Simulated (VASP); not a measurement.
Set up this calculation in VASP 6.6.1, as the native input.

```yaml
Task: single point
Functional: LDA
Potentials_or_basis: VASP PAW LDA potentials, release 64 (S, Mo_sv)
Cutoff: 400 eV
k_mesh: 12 × 12 × 1
Occupations: gaussian, width 0.03 eV
Spin: no spin polarisation
Dipole_correction: yes
Further_INCAR_settings: ALGO = Normal; EDIFF = 1e-06; NBANDS = 20; NELMDL = -8
```

The structure of MoS2 lies in POSCAR:

```
MoS2
1.0
    3.1700000000      0.0000000000      0.0000000000
   -1.5850000000      2.7453005300      0.0000000000
    0.0000000000      0.0000000000     17.1200000000
S Mo
2 1
Direct
    0.6666670000      0.3333330000      0.4088785047
    0.6666670000      0.3333330000      0.5911214953
    0.3333330000      0.6666670000      0.5000000000
```

The input as run:

INCAR

```
SYSTEM = MoS2
ALGO = Normal
DIPOL = 0.5 0.5 0.500
EDIFF = 1E-6
ENCUT = 400
GGA_COMPAT = .False.
IDIPOL = 3
ISIF = 2
ISMEAR = 0
LASPH = .True.
LCHARG = .False.
LDIPOL = .True.
LREAL = .False.
LWAVE = .False.
NBANDS = 20
NELM = 120
NELMDL = -8
PREC = Accurate
SIGMA = 0.03
```

KPOINTS

```
k-points
0
Gamma
  12 12 1
  0 0 0
```

Potentials or basis: VASP PAW LDA potentials, release 64 (S, Mo_sv).

The run is started by

```console
$ cat potpaw_LDA.64/S/POTCAR potpaw_LDA.64/Mo_sv/POTCAR > POTCAR
$ mpirun -np 1 vasp_std > vasp.out
```

Results of the run:

```json
{
 "Largest force": "0.451 eV/Å",
 "Band gap on the k mesh": "1.72 eV"
}
```

Run time: 48 s on 1 thread of Intel Xeon 8481C, on a shared host, peak memory 0.21 GiB.
